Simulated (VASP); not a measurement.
# Cr (P6_3/mmc) in VASP: further runs

Runs on Cr. Level: PBE. Tasks: single point.

Program: VASP 6.6.1. These are calculated values, not measurements. Logs are shortened: lines on timing, memory, paths and dates and some standing lists are left out, and cuts for length are marked.

## Step 1: The cell of the first run

Symmetry: P6_3/mmc, No. 194, hexagonal system. The conventional cell has a = 2.158 Å, b = 2.158 Å, c = 3.548 Å, α = 90.00°, β = 90.00°, γ = 120.00°. Within 2.9 Å of Cr (site symmetry -6m2) lie 12 Cr at 2.16 to 2.17 Å.

## Step 2: Single point, PBE

Contents of INCAR:

```
SYSTEM = Cr
PREC = Accurate
ENCUT = 520
EDIFF = 1E-6
ISMEAR = -1
SIGMA = 0.1
LREAL = .False.
LASPH = .True.
NELM = 60
ALGO = Normal
ISIF = 2
LWAVE = .False.
LCHARG = .False.
GGA = PE
NBANDS = 19
```

Contents of KPOINTS:

```
regular mesh
0
Gamma
  17 17 9
  0 0 0
```

Contents of POSCAR:

```
Cr
1.0
    2.1583554948      0.0000000000      0.0000000000
   -1.0791777474      1.8691906889      0.0000000000
    0.0000000000      0.0000000000      3.5478566897
Cr
2
Direct
    0.3333333333      0.6666666667      0.2500000000
    0.6666666667      0.3333333333      0.7500000000
```

Potentials or basis: VASP PAW PBE potentials, release 64 (Cr_pv).

Command:

```
$ cat potpaw_PBE.64/Cr_pv/POTCAR > POTCAR
$ mpirun -np 1 vasp_std > vasp.out
```

OUTCAR:

```text
SYSTEM = Cr
   PREC = Accurate
   ENCUT = 520
   EDIFF = 1E-6
   ISMEAR = -1
   LREAL = .False.
   LASPH = .True.
   NELM = 60
   ISIF = 2
   GGA = PE

 ion  position               nearest neighbor table
   1  0.333  0.667  0.250-   2 2.17   2 2.17   2 2.17   2 2.17   2 2.17   2 2.17   2 3.06   2 3.06
                             2 3.06   2 3.06   2 3.06   2 3.06
   2  0.667  0.333  0.750-   1 2.17   1 2.17   1 2.17   1 2.17   1 2.17   1 2.17   1 3.06   1 3.06
                             1 3.06   1 3.06   1 3.06   1 3.06

  LATTYP: Found a hexagonal cell.
 ALAT       =     2.1583554948
 C/A-ratio  =     1.6437777272

  Lattice vectors:

 A1 = (   2.1583554948,   0.0000000000,   0.0000000000)
 A2 = (  -1.0791777474,   1.8691906889,   0.0000000000)
 A3 = (   0.0000000000,   0.0000000000,   3.5478566897)

Analysis of symmetry for initial positions (statically):
=====================================================================
 Subroutine PRICEL returns:
 Original cell was already a primitive cell.

 Routine SETGRP: Setting up the symmetry group for a
 hexagonal supercell.

 Subroutine GETGRP returns: Found 24 space group operations
 (whereof 12 operations were pure point group operations)
 out of a pool of 24 trial point group operations.

The static configuration has the point symmetry D_3d.
 The point group associated with its full space group is D_6h.

Analysis of symmetry for dynamics (positions and initial velocities):
=====================================================================
 Subroutine PRICEL returns:
 Original cell was already a primitive cell.

 Routine SETGRP: Setting up the symmetry group for a
 hexagonal supercell.

 Subroutine GETGRP returns: Found 24 space group operations
 (whereof 12 operations were pure point group operations)
 out of a pool of 24 trial point group operations.

The dynamic configuration has the point symmetry D_3d.
 The point group associated with its full space group is D_6h.

 Subroutine INISYM returns: Found 24 space group operations
 (whereof 12 operations are pure point group operations),
 and found     1 'primitive' translations

----------------------------------------------------------------------------------------

                                     Primitive cell

  volume of cell :      14.3134

  direct lattice vectors                    reciprocal lattice vectors
     2.158355495  0.000000000  0.000000000     0.463315706  0.267495448  0.000000000
    -1.079177747  1.869190689  0.000000000     0.000000000  0.534990895  0.000000000
     0.000000000  0.000000000  3.547856690     0.000000000  0.000000000  0.281860314

[... 82 lines left out ...]
   NELM   =     60;   NELMIN=  2; NELMDL= -5     # of ELM steps
   EDIFF  = 0.1E-05   stopping-criterion for ELM
   LREAL  =      F    real-space projection
   EDIFFG = 0.1E-04   stopping-criterion for IOM
   NSW    =      0    number of steps for IOM
   IBRION =     -1    ionic relax: 0-MD 1-quasi-New 2-CG
   NFREE  =      0    steps in history (QN), initial steepest desc. (CG)
   ISIF   =      2    stress and relaxation
   ISYM   =      2    0-nonsym 1-usesym 2-fastsym
   POTIM  = 0.5000    time-step for ionic-motion
   TEBEG  =    0.0;   TEEND  =   0.0 temperature during run
   PSTRESS=    0.0 pullay stress
   NELECT =      24.0000    total number of electrons
   NUPDOWN=      -1.0000    fix difference up-down
   EMIN   =  10.00;   EMAX   =-10.00  energy-range for DOS
   EFERMI =   0.00;   METHOD = LEGACY
   ISMEAR =    -1;   SIGMA  =   0.10  broadening in eV -4-tet -1-fermi 0-gaus
   EFERMI_NEDOS =   21; number of points for ismear=-14 and -15
   IALGO  =     38    algorithm
   IMIX   =      4    mixing-type and parameters
     AMIX     =   0.40;   BMIX     =  1.00
     AMIX_MAG =   1.60;   BMIX_MAG =  1.00
  volume/ion in A,a.u.               =       7.16        48.30
  Fermi-wavevector in a.u.,A,eV,Ry     =   1.944902  3.675332 51.465986  3.782643
  Thomas-Fermi vector in A             =   2.973738
   LORBIT       =      0    0 simple, 1 ext, 2 COOP (PROOUT), +10 PAW based schemes
   GGA     = PE    functional components
   LHFCALC =     F    Hartree Fock is set to
   AEXX    =    0.0000 exact exchange contribution
   IVDW    =     0    specifies the selected vdW correction
   LEPSILON=     F    determine dielectric tensor
   LRPA    =     F    only Hartree local field effects (RPA)
 non-spin polarized calculation
  energy-cutoff  :      520.00
  volume of cell :       14.31
 maximum number of plane-waves:       395
   NGX =  9   NGY =  9   NGZ = 13

 number of electron      23.9999977 magnetization

 Free energy of the ion-electron system (eV)
  ---------------------------------------------------
  ext. energy  EPLUGINS =         0.00000000
  ---------------------------------------------------
  free energy    TOTEN  =       -11.82976661 eV

  energy without entropy =      -11.75605243  energy(sigma->0) =      -11.79290952

 E-fermi :  19.1370     XC(G=0): -16.6595

 val. band max:       19.1270809257   @ k =   0.1765   0.1176   0.3333
 cond. band min:      19.1389261484   @ k =   0.2941   0.1176   0.3333
 fundamental gap:      0.0118452227
 Fermi energy:        19.1369583961

 k-point     1 :       0.0000    0.0000    0.0000
  band No.  band energies     occupation
      1     -25.8373      2.00000
      2     -22.4547      2.00000
      3     -22.4547      2.00000
      4     -22.0661      2.00000
      5     -22.0280      2.00000
      6     -22.0280      2.00000
[... 505 lines left out ...]
      6     -22.4571      2.00000
[... 11 lines left out ...]
     18      27.3889      0.00000
     19      27.3895      0.00000

 [... further k-points ...]

------------------------ aborting loop because EDIFF is reached ----------------------------------------

  FORCE on cell =-STRESS in cart. coord.  units (eV):
  Direction    XX          YY          ZZ          XY          YZ          ZX
  --------------------------------------------------------------------------------------
  -------------------------------------------------------------------------------------
  Total       29.2681145     29.2681145     29.2544706     -0.0000000      0.0000000      0.0000000
  in kB     3276.1416610   3276.1416610   3274.6144291     -0.0000000      0.0000000      0.0000000
  external PRESSURE =    3275.6325837 kB  Pullay stress =       0.0000000 kB

 VOLUME and BASIS-vectors are now :
 -----------------------------------------------------------------------------
  energy-cutoff  :      520.00
  volume of cell :       14.31
      direct lattice vectors                 reciprocal lattice vectors
     2.158355495  0.000000000  0.000000000     0.463315706  0.267495448  0.000000000
    -1.079177747  1.869190689  0.000000000     0.000000000  0.534990895  0.000000000
     0.000000000  0.000000000  3.547856690     0.000000000  0.000000000  0.281860314

 POSITION                                       TOTAL-FORCE (eV/Angst)
 -----------------------------------------------------------------------------------
     -0.00000      1.24613      0.88696         0.000000      0.000000      0.000000
      1.07918      0.62306      2.66089        -0.000000     -0.000000      0.000000
 -----------------------------------------------------------------------------------
    total drift:                               -0.000000      0.000000     -0.000000

  FREE ENERGIE OF THE ION-ELECTRON SYSTEM (eV)
  ---------------------------------------------------
  free  energy   TOTEN  =       -11.8297666052 eV

  energy  without entropy=      -11.7560524261  energy(sigma->0) =      -11.79290952
```

stdout:

```text
POSCAR found type information on POSCAR Cr
 POSCAR found :  1 types and       2 ions
 scaLAPACK will be used
 LDA part: xc-table for (Slater+PW92), standard interpolation
 POSCAR, INCAR and KPOINTS ok, starting setup
 FFT: planning ... GRIDC
 FFT: planning ... GRID_SOFT
 FFT: planning ... GRID
 WAVECAR not read
 entering main loop
```

Wall time 15 s (1 thread of Intel Xeon 6975P-C (Granite Rapids), shared host); peak memory 0.14 GiB.

What came out:

```
Free energy            : -11.8298 eV
Pressure               : 327.6 GPa
Band gap on the k mesh : zero (band 12 reaches 20.87 eV, above the bottom of band 13 at 17.92 eV)
```

Stress tensor (GPa, compression positive):
```
327.61   0.00   0.00
  0.00 327.61   0.00
  0.00   0.00 327.46
```

Levels at points of the mesh, in eV from the Fermi level:
| k point | band 10 | band 11 | band 12 | band 13 | band 14 | band 15 |
| --- | --- | --- | --- | --- | --- | --- |
| (0.00, 0.00, 0.00) | -1.24 | -1.24 | -0.23 | -0.23 | 1.03 | 1.03 |

Caveat: the run has no spin polarisation.

## Step 3: Single point, PBE

Contents of INCAR:

```
PREC = Accurate
ENCUT = 520
EDIFF = 1E-7
ISMEAR = -1
SIGMA = 0.1
LREAL = False
LASPH = True
NELM = 60
ALGO = Normal
ISIF = 2
LWAVE = False
LCHARG = False
GGA = PE
NBANDS = 19
```

Contents of KPOINTS:

```
Automatic mesh
0
Gamma
  17 17 9
```

POSCAR is that of step 2.

Potentials or basis: VASP PAW PBE potentials, release 64 (Cr_pv).

Command:

```
$ cat potpaw_PBE.64/Cr_pv/POTCAR > POTCAR
$ mpirun -np 1 vasp_std > vasp.out
```

OUTCAR:

```text
PREC = Accurate
   ENCUT = 520
   EDIFF = 1E-7
   ISMEAR = -1
   LREAL = False
   LASPH = True
   NELM = 60
   ISIF = 2
   GGA = PE

 ion  position               nearest neighbor table
   1  0.333  0.667  0.250-   2 2.17   2 2.17   2 2.17   2 2.17   2 2.17   2 2.17   2 3.06   2 3.06
                             2 3.06   2 3.06   2 3.06   2 3.06
   2  0.667  0.333  0.750-   1 2.17   1 2.17   1 2.17   1 2.17   1 2.17   1 2.17   1 3.06   1 3.06
                             1 3.06   1 3.06   1 3.06   1 3.06

  LATTYP: Found a hexagonal cell.
 ALAT       =     2.1583554948
 C/A-ratio  =     1.6437777272

  Lattice vectors:

 A1 = (   2.1583554948,   0.0000000000,   0.0000000000)
 A2 = (  -1.0791777474,   1.8691906889,   0.0000000000)
 A3 = (   0.0000000000,   0.0000000000,   3.5478566897)

Analysis of symmetry for initial positions (statically):
=====================================================================
 Subroutine PRICEL returns:
 Original cell was already a primitive cell.

 Routine SETGRP: Setting up the symmetry group for a
 hexagonal supercell.

 Subroutine GETGRP returns: Found 24 space group operations
 (whereof 12 operations were pure point group operations)
[... 162 lines left out ...]

  energy without entropy =      -11.75605303  energy(sigma->0) =      -11.79291031

 E-fermi :  19.1370     XC(G=0): -16.6596

 val. band max:       19.1270971651   @ k =   0.1765   0.1176   0.3333
 cond. band min:      19.1389366456   @ k =   0.2941   0.1176   0.3333
 fundamental gap:      0.0118394805
 Fermi energy:        19.1369714565

 k-point     1 :       0.0000    0.0000    0.0000
  band No.  band energies     occupation
      1     -25.8373      2.00000
      2     -22.4547      2.00000
      3     -22.4547      2.00000
      4     -22.0662      2.00000
      5     -22.0280      2.00000
      6     -22.0280      2.00000
[... 505 lines left out ...]
      6     -22.4571      2.00000
[... 11 lines left out ...]
     18      27.3886      0.00000
     19      27.3892      0.00000

 [... further k-points ...]

------------------------ aborting loop because EDIFF is reached ----------------------------------------

  FORCE on cell =-STRESS in cart. coord.  units (eV):
  Direction    XX          YY          ZZ          XY          YZ          ZX
  --------------------------------------------------------------------------------------
  -------------------------------------------------------------------------------------
  Total       29.2641653     29.2641653     29.2500722      0.0000000      0.0000000     -0.0000000
  in kB     3275.6996037   3275.6996037   3274.1220845      0.0000000      0.0000000     -0.0000000
  external PRESSURE =    3275.1737640 kB  Pullay stress =       0.0000000 kB

 VOLUME and BASIS-vectors are now :
 -----------------------------------------------------------------------------
  energy-cutoff  :      520.00
  volume of cell :       14.31
      direct lattice vectors                 reciprocal lattice vectors
     2.158355495  0.000000000  0.000000000     0.463315706  0.267495448  0.000000000
    -1.079177747  1.869190689  0.000000000     0.000000000  0.534990895  0.000000000
     0.000000000  0.000000000  3.547856690     0.000000000  0.000000000  0.281860314

 POSITION                                       TOTAL-FORCE (eV/Angst)
 -----------------------------------------------------------------------------------
     -0.00000      1.24613      0.88696         0.000000      0.000000      0.000000
      1.07918      0.62306      2.66089        -0.000000     -0.000000      0.000000
 -----------------------------------------------------------------------------------
    total drift:                               -0.000000      0.000000     -0.000000

  FREE ENERGIE OF THE ION-ELECTRON SYSTEM (eV)
  ---------------------------------------------------
  free  energy   TOTEN  =       -11.8297675869 eV

  energy  without entropy=      -11.7560530325  energy(sigma->0) =      -11.79291031
```

OSZICAR:

```text
N       E                     dE             d eps       ncg     rms          rms(c)
DAV:   1     0.231657293816E+03    0.23166E+03   -0.13949E+04  6366   0.174E+03
DAV:   2    -0.593161824792E+01   -0.23759E+03   -0.23124E+03  6311   0.449E+02
DAV:   3    -0.127831494253E+02   -0.68515E+01   -0.67878E+01  7080   0.918E+01
DAV:   4    -0.128635601207E+02   -0.80411E-01   -0.80258E-01  8232   0.908E+00
DAV:   5    -0.128645693942E+02   -0.10093E-02   -0.10028E-02  6817   0.969E-01    0.354E+01
DAV:   6    -0.119554435542E+02    0.90913E+00   -0.22319E+00  6414   0.190E+01    0.137E+01
DAV:   7    -0.118430923548E+02    0.11235E+00   -0.31696E-01  6555   0.590E+00    0.279E+00
DAV:   8    -0.118306274182E+02    0.12465E-01   -0.49762E-02  6357   0.311E+00    0.289E-01
DAV:   9    -0.118297728851E+02    0.85453E-03   -0.19046E-03  7116   0.607E-01    0.409E-02
DAV:  10    -0.118297653827E+02    0.75024E-05   -0.12535E-04  7734   0.122E-01    0.438E-02
DAV:  11    -0.118297672975E+02   -0.19148E-05   -0.27714E-05  6578   0.656E-02    0.459E-03
DAV:  12    -0.118297666043E+02    0.69326E-06   -0.29428E-07  5771   0.691E-03    0.221E-03
DAV:  13    -0.118297674205E+02   -0.81629E-06   -0.15426E-08  3477   0.169E-03    0.215E-04
DAV:  14    -0.118297675826E+02   -0.16205E-06   -0.33396E-09  3402   0.714E-04    0.106E-04
DAV:  15    -0.118297675869E+02   -0.42792E-08   -0.66426E-10  3399   0.318E-04
   1 F= -.11829768E+02 E0= -.11792910E+02  d E =-.737146E-01
```

stdout:

```text
POSCAR found type information on POSCAR Cr
 POSCAR found :  1 types and       2 ions
 scaLAPACK will be used
 LDA part: xc-table for (Slater+PW92), standard interpolation
 POSCAR, INCAR and KPOINTS ok, starting setup
 FFT: planning ... GRIDC
 FFT: planning ... GRID_SOFT
 FFT: planning ... GRID
 WAVECAR not read
 entering main loop
```

Run time: 16 s. Hardware: 1 thread of Intel Xeon 6975P-C (Granite Rapids), shared host; peak memory 0.15 GiB.

What came out:

```yaml
Free_energy: -11.8298 eV
Pressure: 327.5 GPa
Band_gap_on_the_k_mesh: zero (band 12 reaches 20.87 eV, above the bottom of band 13 at 17.92 eV)
```

Levels at points of the mesh, in eV from the Fermi level:
```csv
k point,band 10,band 11,band 12,band 13,band 14,band 15
"(0.00, 0.00, 0.00)",-1.24,-1.24,-0.23,-0.23,1.03,1.03
```

Caveat: the run has no spin polarisation.

## Step 4: Single point, PBE

This run uses another cell than the first one, of 8.11 Å³/atom, 1.133 times its volume.

Contents of INCAR:

```
  PREC = Accurate
  ENCUT = 520
  EDIFF = 1E-7
  ISMEAR = -1
  SIGMA = 0.1
  LREAL = False
  LASPH = True
  NELM = 80
  ALGO = Normal
  ISIF = 2
  LWAVE = False
  LCHARG = False
  GGA = PE
  NBANDS = 19
```

KPOINTS is that of step 3.

Contents of POSCAR:

```
Cr
1.0
    2.2119492345      0.0000000000      0.0000000000
   -1.1059746173      1.9156042290      0.0000000000
    0.0000000000      0.0000000000      3.8284182233
Cr
2
Direct
    0.3333333333      0.6666666667      0.2500000000
    0.6666666667      0.3333333333      0.7500000000
```

Command:

```
$ cat potpaw_PBE.64/Cr_pv/POTCAR > POTCAR
$ mpirun -np 1 vasp_std > vasp.out
```

Wall time 16 s (1 thread of Intel Xeon 6975P-C (Granite Rapids), shared host); peak memory 0.15 GiB.

Results (log left out):

```
Free energy            : -14.8974 eV
Pressure               : 196.2 GPa
Band gap on the k mesh : zero (band 12 reaches 18.32 eV, above the bottom of band 13 at 15.85 eV)
```

Stress tensor (GPa, compression positive):
```
196.48   0.00   0.00
  0.00 196.48   0.00
  0.00   0.00 195.54
```

Levels at points of the mesh, in eV from the Fermi level:
```
           k point  band 10  band 11  band 12  band 13  band 14  band 15
(0.00, 0.00, 0.00)    -0.88    -0.88    -0.20    -0.20     1.36     1.36
```

Caveat: the run has no spin polarisation.
